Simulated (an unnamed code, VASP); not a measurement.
One calculation of Cs2SnW3, two programs

```
CELL_PARAMETERS angstrom
5.39495 0.00000 0.00000
-2.69747 4.67216 0.00000
0.00000 0.00000 12.76695
ATOMIC_POSITIONS crystal
Cs 0.00000 0.00000 0.77318
Cs 0.00000 0.00000 0.22682
Sn 0.00000 0.00000 0.50000
W 0.50000 0.00000 0.50000
W 0.00000 0.50000 0.50000
W 0.50000 0.50000 0.50000
```

Alike in both runs: functional PBE; k mesh 6 × 6 × 4; occupations gaussian, width 0.1 eV; no spin polarisation.

The unnamed code relaxed the structure, and its values are those at the end. VASP's run is a single point on that final structure, the one shown.

|  | VASP | unnamed code |
| --- | --- | --- |
| version | VASP 6.6.1 | unnamed code |
| potentials or method | VASP PAW PBE potentials, release 64 (Cs_sv, Sn_d, W_sv) | scalar-relativistic, plane waves, PAW |
| plane-wave cutoff (eV) | 520 | 420 |
| valence electrons in the cell | 74 | 74 |

|  | VASP | unnamed code | unnamed code less VASP |
| --- | --- | --- | --- |
| gap on the k mesh at the Fermi level (eV) | none | none | - |
| pressure (GPa) | 0.0 | 0.0 | -0.05 |
| rms of the force components (eV/Å) | 0.004 | 0.001 | -0.0031 |

A gap of «none» marks a metal or a gap that the smearing closes.

Spin-orbit coupling is off throughout.

Run times:

- unnamed code: 116 s of wall time on 1 thread of an Arm Neoverse V2, started by `dft run input.yaml --threads 1 --pin off --max-ram 2560MiB --backend cpu --events-out ev --progress --plain --runs-dir out`.

Each time is that of a single run on a host shared with other jobs, which can slow it. The unnamed code's time covers its whole relaxation, of 7 steps. The unnamed code was a development build. These times show the scale of the cost.
